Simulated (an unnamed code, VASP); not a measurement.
## One calculation of GaSb3, two programs

The input INCAR:

```
ALGO = Normal
EDIFF = 1E-7
ENCUT = 520
GGA = CA
ISIF = 2
ISMEAR = 0
LASPH = T
LCHARG = F
LREAL = F
LWAVE = F
NBANDS = 22
NELM = 80
PREC = Accurate
SIGMA = 0.15
```

The input KPOINTS:

```
k-points
0
Gamma
  10 10 10
```

Contents of POSCAR:

```
GaSb3
1.0
    0.0000000000      3.6220011279      3.8874938106
    3.6220011279      0.0000000000      3.8874938106
    3.6220011279      3.6220011279      0.0000000000
Ga Sb
1 3
Direct
    0.0000000000      0.0000000000      0.0000000000
    0.2500000000      0.2500000000      0.2500000000
    0.7500000000      0.7500000000      0.7500000000
    0.5000000000      0.5000000000      0.5000000000
```

Input for the unnamed code:

```yaml
crystal:
  lattice:
    - [0.0, 3.6220011279, 3.8874938106]
    - [3.6220011279, 0.0, 3.8874938106]
    - [3.6220011279, 3.6220011279, 0.0]
  atoms:
    - { symbol: Ga, position: [0.0, 0.0, 0.0] }
    - { symbol: Sb, position: [0.25, 0.25, 0.25] }
    - { symbol: Sb, position: [0.75, 0.75, 0.75] }
    - { symbol: Sb, position: [0.5, 0.5, 0.5] }
basis:
  ecutwfc: 420
kpoints:
  mp_grid: { grid: [10, 10, 10] }
hamiltonian:
  xc: lda
  pseudopotentials: { kind: paw, paw: { folder: soft_1 } }
scf:
  occupations: { method: gaussian, width: 0.15 }
output:
  forces: true
  stress: true
  eigenvalues: true
```

Change from the starting cell: engineering shear strain xz +0.0000, normal strain along z +0.0733.

Alike in both runs: task single point; functional LDA; k mesh 10 × 10 × 10; occupations gaussian, width 0.15 eV; no spin polarisation.

```csv
,VASP,unnamed code
version,VASP 6.6.1,unnamed code
potentials or method,"VASP PAW LDA potentials, release 64 (Ga_d, Sb), cutoff 520 eV","scalar-relativistic, plane waves, PAW"
valence electrons in the cell,28,58
```

|  | VASP | unnamed code | unnamed code less VASP |
| --- | --- | --- | --- |
| gap on the k mesh at the Fermi level (eV) | none | none | - |
| pressure (GPa) | -3.7 | -3.7 | -0.04 |
| traceless stress, the component that is largest in VASP (GPa) | -1.11 | -1.08 | +0.030 |

LDA's correlation is that of Perdew and Zunger in VASP and of Perdew and Wang (1992) in the unnamed code. A gap of «none» marks a metal or a gap that the smearing closes. VASP's potentials hold 28 valence electrons a cell and the unnamed code's 58, so a difference there can come from the potentials and not from the codes.

Spin-orbit coupling is off throughout.

Run times:

|  | unnamed code | VASP |
| --- | --- | --- |
| wall time | 22 s | not given |
| run on | 2 threads | 1 core |
| processor | Arm Neoverse N1 | Intel Xeon 6975P-C (Granite Rapids) |
| launch command | `dft run input.yaml --threads 2 --pin off --max-ram 4096MiB --backend cpu --events-out ev --progress --plain --runs-dir out` | `mpirun -np 1 vasp_std > vasp.out` |

Each time is that of a single run on a shared host, so it is rough. A time includes anything else that the run computed. The unnamed code was a development build. These times show the scale of the cost.
